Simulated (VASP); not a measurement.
## TlZn6: single point with PBE

TlZn6:

```
Zn Tl
1.0
     4.83720    0.00000    0.00000
     0.00000    4.83720    0.00000
     0.00000    0.00000    4.83720
Zn Tl
6 1
Cartesian
  1.0013 2.4186 2.4186
  2.4186 1.0013 2.4186
  3.8359 2.4186 2.4186
  2.4186 3.8359 2.4186
  2.4186 2.4186 1.0013
  2.4186 2.4186 3.8359
  0.0000 0.0000 0.0000
```

```
Program                : VASP 6.6.1
Task                   : single point
Functional             : PBE
Potentials or basis    : VASP PAW PBE potentials, release 64 (Zn, Tl_d)
Cutoff                 : 500 eV
k mesh                 : 4 × 4 × 4
Occupations            : gaussian, width 0.1 eV
Spin                   : no spin polarisation
Dipole correction      : no
Further INCAR settings : ALGO = Normal; EDIFF = 1e-06; NBANDS = 52
```

```
Pressure      : 84.6 GPa
Largest force : 11.522 eV/Å
```

Forces on the atoms (eV/Å):
```
Zn  -11.522   0.000   0.000
Zn    0.000 -11.522   0.000
Zn   11.522   0.000   0.000
Zn    0.000  11.522   0.000
Zn    0.000   0.000 -11.522
Zn    0.000   0.000  11.522
Tl    0.000   0.000   0.000
```

Levels at points of the mesh, in eV from the Fermi level:
```csv
k point,band 39,band 40,band 41,band 42,band 43,band 44,band 45,band 46,band 47,band 48
"(0.00, 0.00, 0.00)",-3.82,-3.82,-2.37,-2.37,-0.90,3.21,3.21,3.21,4.01,4.01
"(0.50, 0.00, 0.00)",-3.05,-2.49,-2.49,-2.20,-0.44,-0.44,2.47,2.89,3.30,4.33
"(0.50, 0.50, 0.00)",-5.82,-2.21,-1.43,0.18,0.55,0.55,1.93,1.93,2.67,3.62
"(0.50, 0.50, 0.50)",-5.21,-4.99,-2.90,-2.90,-2.90,4.10,4.10,4.10,6.63,6.63
```

It took 30 s on 1 thread of Intel(R) Xeon(R) Platinum 8559C (Emerald Rapids) (shared host), peak memory 0.22 GiB.

Caveat: spin-orbit coupling is left out, which moves the levels of the heavy elements; forces of over 1 eV/Å act on the atoms, so gaps and moduli don't describe the material at rest.
